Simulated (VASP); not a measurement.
# ScAg3B2 (P6/mmm) in VASP: single point with PBE

Aim: the single point of ScAg3B2 with PBE.

All numbers are computed with VASP 6.6.1; they aren't measurements. Logs are shortened: lines on timing, memory, paths and dates and some standing lists are left out, and cuts for length are marked.

### Step 1. The cell of the first run

The structure is hexagonal, space group P6/mmm (No. 191). Conventional cell: a = 4.758 Å, b = 4.758 Å, c = 8.634 Å, α = 90.00°, β = 90.00°, γ = 120.00°. Within 3.0 Å of Sc (site symmetry 6/mmm) lie 2 B at 2.27 Å. Ag (site symmetry -6m2) has 6 Ag at 2.75 Å and 6 B at 3.42 Å within 3.6 Å. Within 2.8 Å of Ag (site symmetry 6/mmm) lie 2 B at 2.04 Å and 6 Ag at 2.75 Å. Within 2.7 Å of B (site symmetry 6mm) lie 1 Ag at 2.04 Å and 1 Sc at 2.27 Å.

The cell was generated, and may not be a known phase.

### Step 2. Single point, PBE

Input file INCAR:

```
SYSTEM = ScAg3B2
  PREC = Accurate
  ENCUT = 500
  EDIFF = 1E-6
  ISMEAR = 0
  SIGMA = 0.2
  LREAL = .FALSE.
  LASPH = .TRUE.
  NELM = 120
  ALGO = Normal
  ISIF = 2
  LWAVE = .FALSE.
  LCHARG = .FALSE.
  GGA = PE
  NBANDS = 34
  GGA_COMPAT = .FALSE.
```

Input file KPOINTS:

```
regular mesh
0
G
  5 5 2
  0 0 0
```

Input file POSCAR:

```
ScAg3B2
1.0
    4.7578196854      0.0000000034      0.0000000000
   -2.3789098456      4.1203927125      0.0000000000
    0.0000000000      0.0000000000      8.6339820508
Sc Ag B
1 3 2
Direct
    0.0000000000      0.0000000000      0.5000000000
    0.3333333333      0.6666666667      0.0000000000
    0.6666666667      0.3333333333      0.0000000000
    0.0000000000      0.0000000000      0.0000000000
    0.0000000000      0.0000000000      0.7633415667
    0.0000000000      0.0000000000      0.2366584333
```

Potentials or basis: VASP PAW PBE potentials, release 64 (Sc_sv, Ag, B).

The run is started by

```bash
$ cat potpaw_PBE.64/Sc_sv/POTCAR potpaw_PBE.64/Ag/POTCAR potpaw_PBE.64/B/POTCAR > POTCAR
$ mpirun -np 1 vasp_std > vasp.out
```

OUTCAR:

```text
SYSTEM = ScAg3B2
   PREC = Accurate
   ENCUT = 500
   EDIFF = 1E-6
   ISMEAR = 0
   LREAL = .FALSE.
   LASPH = .TRUE.
   NELM = 120
   ISIF = 2
   GGA = PE

 ion  position               nearest neighbor table
   1  0.000  0.000  0.500-   5 2.27   6 2.27
   2  0.333  0.667  0.000-   4 2.75   3 2.75   3 2.75   4 2.75   4 2.75   3 2.75
   3  0.667  0.333  0.000-   4 2.75   2 2.75   2 2.75   4 2.75   4 2.75   2 2.75
   4  0.000  0.000  0.000-   5 2.04   6 2.04   2 2.75   3 2.75   2 2.75   3 2.75   3 2.75   2 2.75

   5  0.000  0.000  0.763-   4 2.04   1 2.27
   6  0.000  0.000  0.237-   4 2.04   1 2.27

  LATTYP: Found a hexagonal cell.
 ALAT       =     4.7578196854
 C/A-ratio  =     1.8146929942

  Lattice vectors:

 A1 = (   4.7578196854,   0.0000000034,   0.0000000000)
 A2 = (  -2.3789098456,   4.1203927125,   0.0000000000)
 A3 = (   0.0000000000,   0.0000000000,   8.6339820508)

Analysis of symmetry for initial positions (statically):
=====================================================================
 Subroutine PRICEL returns:
 Original cell was already a primitive cell.

 Routine SETGRP: Setting up the symmetry group for a
 hexagonal supercell.

 Subroutine GETGRP returns: Found 24 space group operations
 (whereof 24 operations were pure point group operations)
 out of a pool of 24 trial point group operations.

The static configuration has the point symmetry D_6h.

Analysis of symmetry for dynamics (positions and initial velocities):
=====================================================================
 Subroutine PRICEL returns:
 Original cell was already a primitive cell.

 Routine SETGRP: Setting up the symmetry group for a
 hexagonal supercell.

 Subroutine GETGRP returns: Found 24 space group operations
 (whereof 24 operations were pure point group operations)
 out of a pool of 24 trial point group operations.

The dynamic configuration has the point symmetry D_6h.

 Subroutine INISYM returns: Found 24 space group operations
 (whereof 24 operations are pure point group operations),
 and found     1 'primitive' translations

----------------------------------------------------------------------------------------

                                     Primitive cell

  volume of cell :     169.2613

  direct lattice vectors                    reciprocal lattice vectors
     4.757819685  0.000000003  0.000000000     0.210180306  0.121347657  0.000000000
    -2.378909846  4.120392713  0.000000000    -0.000000000  0.242695313  0.000000000
     0.000000000  0.000000000  8.633982051     0.000000000  0.000000000  0.115821413

  length of vectors
     4.757819685  4.757819685  8.633982051     0.242695313  0.242695313  0.115821413

  position of ions in fractional coordinates (direct lattice)
     0.000000000  0.000000000  0.500000000
     0.333333333  0.666666667  0.000000000
     0.666666667  0.333333333  0.000000000
     0.000000000  0.000000000  0.000000000
     0.000000000  0.000000000  0.763341567
     0.000000000  0.000000000  0.236658433

  ion indices of the primitive-cell ions
   primitive index   ion index
                 1           1
                 2           2
                 3           3
                 4           4
                 5           5
                 6           6

----------------------------------------------------------------------------------------

 KPOINTS: regular mesh

Automatic generation of k-mesh.
 Grid dimensions read from file:
 generate k-points for:    5    5    2

 Generating k-lattice:

  Cartesian coordinates                     Fractional coordinates (reciprocal lattice)
     0.042036061  0.024269531  0.000000000     0.200000000  0.000000000  0.000000000
    -0.000000000  0.048539063  0.000000000     0.000000000  0.200000000  0.000000000
     0.000000000  0.000000000  0.057910706     0.000000000  0.000000000  0.500000000

  Length of vectors
     0.048539063  0.048539063  0.057910706

  Shift w.r.t. Gamma in fractional coordinates (k-lattice)
     0.000000000  0.000000000  0.000000000

 Subroutine IBZKPT returns following result:
 ===========================================

 Found     10 irreducible k-points:

 Following reciprocal coordinates:
            Coordinates               Weight
  0.000000  0.000000  0.000000      1.000000
  0.200000 -0.000000  0.000000      6.000000
  0.400000  0.000000  0.000000      6.000000
  0.200000  0.200000  0.000000      6.000000
  0.400000  0.200000  0.000000      6.000000
  0.000000  0.000000  0.500000      1.000000
  0.200000 -0.000000  0.500000      6.000000
  0.400000  0.000000  0.500000      6.000000
  0.200000  0.200000  0.500000      6.000000
  0.400000  0.200000  0.500000      6.000000
   k-points           NKPTS =     10   k-points in BZ     NKDIM =     10   number of bands    NBANDS=     34
   number of dos      NEDOS =    301   number of ions     NIONS =      6
   total plane-waves  NPLWV =  82944
   dimension x,y,z NGX =    36 NGY =   36 NGZ =   64
   dimension x,y,z NGXF=    72 NGYF=   72 NGZF=  128
   ions per type =               1   3   2
   NGX,Y,Z   is equivalent  to a cutoff of  12.58, 12.58, 12.32 a.u.
   NGXF,Y,Z  is equivalent  to a cutoff of  25.16, 25.16, 24.65 a.u.
 SYSTEM =  ScAg3B2
   PREC   = accura    normal or accurate (medium, high low for compatibility)
   ISTART =      0    job   : 0-new  1-cont  2-samecut
   ICHARG =      2    charge: 1-file 2-atom 10-const
   ISPIN  =      1    spin polarized calculation?
   LNONCOLLINEAR =      F non collinear calculations
   LSORBIT =      F    spin-orbit coupling
   LASPH  =      T    aspherical Exc in radial PAW
   ENCUT  =  500.0 eV  36.75 Ry    6.06 a.u.   8.67  8.67 15.74*2*pi/ulx,y,z
   NELM   =    120;   NELMIN=  2; NELMDL= -5     # of ELM steps
   EDIFF  = 0.1E-05   stopping-criterion for ELM
   LREAL  =      F    real-space projection
   EDIFFG = 0.1E-04   stopping-criterion for IOM
   NSW    =      0    number of steps for IOM
   IBRION =     -1    ionic relax: 0-MD 1-quasi-New 2-CG
   NFREE  =      0    steps in history (QN), initial steepest desc. (CG)
   ISIF   =      2    stress and relaxation
   ISYM   =      2    0-nonsym 1-usesym 2-fastsym
   POTIM  = 0.5000    time-step for ionic-motion
   TEBEG  =    0.0;   TEEND  =   0.0 temperature during run
   PSTRESS=    0.0 pullay stress
   NELECT =      50.0000    total number of electrons
   NUPDOWN=      -1.0000    fix difference up-down
   EMIN   =  10.00;   EMAX   =-10.00  energy-range for DOS
   EFERMI =   0.00;   METHOD = LEGACY
   ISMEAR =     0;   SIGMA  =   0.20  broadening in eV -4-tet -1-fermi 0-gaus
   EFERMI_NEDOS =   21; number of points for ismear=-14 and -15
   IALGO  =     38    algorithm
   IMIX   =      4    mixing-type and parameters
     AMIX     =   0.40;   BMIX     =  1.00
     AMIX_MAG =   1.60;   BMIX_MAG =  1.00
  volume/ion in A,a.u.               =      28.21       190.37
  Fermi-wavevector in a.u.,A,eV,Ry     =   1.090299  2.060366 16.173950  1.188752
  Thomas-Fermi vector in A             =   2.226520
   LORBIT       =      0    0 simple, 1 ext, 2 COOP (PROOUT), +10 PAW based schemes
   GGA     = PE    functional components
   LHFCALC =     F    Hartree Fock is set to
   AEXX    =    0.0000 exact exchange contribution
   IVDW    =     0    specifies the selected vdW correction
   LEPSILON=     F    determine dielectric tensor
   LRPA    =     F    only Hartree local field effects (RPA)
 non-spin polarized calculation
 Gauss-broadening in eV      SIGMA  =   0.20
  energy-cutoff  :      500.00
  volume of cell :      169.26
 maximum number of plane-waves:      4326
 NGX is ok and might be reduce to    36

 number of electron      49.9999973 magnetization

 Free energy of the ion-electron system (eV)
  ---------------------------------------------------
  ext. energy  EPLUGINS =         0.00000000
  ---------------------------------------------------
  free energy    TOTEN  =       -18.62105685 eV

  energy without entropy =      -18.53529252  energy(sigma->0) =      -18.57817468

 E-fermi :   1.7796     XC(G=0):  -8.2230

 val. band max:        1.7103768636   @ k =   0.4000   0.2000   0.5000
 cond. band min:       1.8010774409   @ k =   0.2000  -0.0000   0.5000
 fundamental gap:      0.0907005773
 Fermi energy:         1.7795711632

 k-point     1 :       0.0000    0.0000    0.0000
  band No.  band energies     occupation
      1     -48.5544      2.00000
      2     -27.3904      2.00000
      3     -27.3904      2.00000
      4     -26.7644      2.00000
      5      -6.1470      2.00000
      6      -4.8431      2.00000
[... 26 lines left out ...]
     33       5.5578      0.00000
     34       5.5578      0.00000

 k-point     2 :       0.2000   -0.0000    0.0000
  band No.  band energies     occupation
      1     -48.5543      2.00000
      2     -27.3914      2.00000
      3     -27.3907      2.00000
      4     -26.7643      2.00000
      5      -6.0875      2.00000
      6      -4.5109      2.00000
[... 26 lines left out ...]
     33       5.5228      0.00000
     34       5.6114      0.00000

 k-point     3 :       0.4000    0.0000    0.0000
  band No.  band energies     occupation
      1     -48.5543      2.00000
      2     -27.3932      2.00000
      3     -27.3911      2.00000
      4     -26.7641      2.00000
      5      -6.0022      2.00000
      6      -4.3934      2.00000
[... 26 lines left out ...]
     33       5.1089      0.00000
     34       5.4591      0.00000
[... 186 lines left out ...]
 k-point     9 :       0.2000    0.2000    0.5000
  band No.  band energies     occupation
      1     -48.5543      2.00000
      2     -27.3926      2.00000
      3     -27.3913      2.00000
      4     -26.7641      2.00000
      5      -5.9564      2.00000
      6      -4.1160      2.00000
[... 26 lines left out ...]
     33       5.7667      0.00000
     34       5.8693      0.00000

 k-point    10 :       0.4000    0.2000    0.5000
  band No.  band energies     occupation
      1     -48.5542      2.00000
      2     -27.3931      2.00000
      3     -27.3919      2.00000
      4     -26.7640      2.00000
      5      -5.9216      2.00000
      6      -4.3863      2.00000
[... 26 lines left out ...]
     33       5.3030      0.00000
     34       5.7384      0.00000

------------------------ aborting loop because EDIFF is reached ----------------------------------------

  FORCE on cell =-STRESS in cart. coord.  units (eV):
  Direction    XX          YY          ZZ          XY          YZ          ZX
  --------------------------------------------------------------------------------------
  -------------------------------------------------------------------------------------
  Total        0.3467081      0.3467081      0.2482973      0.0000000      0.0000000      0.0000000
  in kB        3.2818361      3.2818361      2.3503085      0.0000000      0.0000000      0.0000000
  external PRESSURE =       2.9713269 kB  Pullay stress =       0.0000000 kB

 VOLUME and BASIS-vectors are now :
 -----------------------------------------------------------------------------
  energy-cutoff  :      500.00
  volume of cell :      169.26
      direct lattice vectors                 reciprocal lattice vectors
     4.757819685  0.000000003  0.000000000     0.210180306  0.121347657  0.000000000
    -2.378909846  4.120392713  0.000000000    -0.000000000  0.242695313  0.000000000
     0.000000000  0.000000000  8.633982051     0.000000000  0.000000000  0.115821413

 POSITION                                       TOTAL-FORCE (eV/Angst)
 -----------------------------------------------------------------------------------
      0.00000      0.00000      4.31699         0.000000      0.000000     -0.000000
     -0.00000      2.74693      0.00000        -0.000000     -0.000000     -0.000000
      2.37891      1.37346      0.00000         0.000000      0.000000     -0.000000
      0.00000      0.00000      0.00000         0.000000      0.000000     -0.000000
      0.00000      0.00000      6.59068         0.000000      0.000000      0.004047
      0.00000      0.00000      2.04330         0.000000     -0.000000     -0.004047
 -----------------------------------------------------------------------------------
    total drift:                                0.000000      0.000000      0.000000

  FREE ENERGIE OF THE ION-ELECTRON SYSTEM (eV)
  ---------------------------------------------------
  free  energy   TOTEN  =       -18.6210568495 eV

  energy  without entropy=      -18.5352925193  energy(sigma->0) =      -18.57817468
```

Run time: 2.4 min. Hardware: 1 thread of Intel Xeon 8481C, shared host; peak memory 0.29 GiB.

What came out:

| Quantity | Value |
| --- | --- |
| Free energy | -18.6211 eV |
| Pressure | 0.3 GPa |
| Largest force | 0.004 eV/Å |
| Band gap on the k mesh | zero (bands 25 and 26 overlap by 0.70 eV) |

Forces on the atoms (eV/Å):
```
Sc   0.000  0.000  0.000
Ag   0.000  0.000  0.000
Ag   0.000  0.000  0.000
Ag   0.000  0.000  0.000
B    0.000  0.000  0.004
B    0.000  0.000 -0.004
```

Caveat: the k points lie up to 0.36 Å⁻¹ apart, too coarse for converged energies and pressures of a metal.

The gap in the log of VASP goes by the Fermi energy; the results here count the filled bands.